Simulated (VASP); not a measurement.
A run of VASP 6.6.1 is set up as follows.

INCAR

```
SYSTEM = ZrS
PREC     = Accurate       ! precision mode
ENCUT    = 500            ! plane-wave cutoff, eV
EDIFF    = 1E-6           ! SCF threshold, eV
ISMEAR   = -1             ! smearing method
SIGMA    = 0.1            ! smearing width, eV
LREAL    = .False.        ! projectors in reciprocal space
LASPH    = .True.         ! aspherical terms in the spheres
NELM     = 120            ! most SCF steps
ALGO     = Normal         ! electronic algorithm
ISIF     = 2              ! what is computed and relaxed
LWAVE    = .False.        ! write WAVECAR
LCHARG   = .False.        ! write CHGCAR
GGA      = PE             ! functional
NBANDS   = 26             ! bands
GGA_COMPAT= .False.
```

KPOINTS

```
Automatic mesh
0
Gamma
  5 5 3
  0 0 0
```

The input POSCAR:

```
ZrS
1.0
    1.9346200000      3.3508540000      0.0000000000
   -1.9346200000      3.3508540000      0.0000000000
    0.0000000000      0.0000000000      6.3440120000
Zr S
2 2
Direct
    0.3333300000      0.3333400000      0.0000000000
    0.6666600000      0.6666700000      0.5000000000
    0.3333300000      0.3333400000      0.3750000000
    0.6666600000      0.6666700000      0.8750000000
```

Potentials or basis: VASP PAW PBE potentials, release 64 (Zr_sv, S).

The run is started by

```console
$ cat potpaw_PBE.64/Zr_sv/POTCAR potpaw_PBE.64/S/POTCAR > POTCAR
$ mpirun -np 1 vasp_std > vasp.out
```

Question: What does it give for the band gap on the k mesh?

Answer: Zero (bands 18 and 19 overlap by 0.57 eV).

Question: Estimate the largest force.

Answer: 0.672 eV/Å.

Forces on the atoms (eV/Å):
```
Zr   0.000  0.000  0.672
Zr   0.000  0.000  0.672
S    0.000  0.000 -0.672
S    0.000  0.000 -0.672
```

Caveat: the k points lie up to 0.38 Å⁻¹ apart, too coarse for converged energies and pressures of a metal.

Cost: the PBE single point behind this (4 atoms in its input) took 34 s of wall time on one MPI rank of Intel Xeon 8481C. The host was shared, so the time is rough.
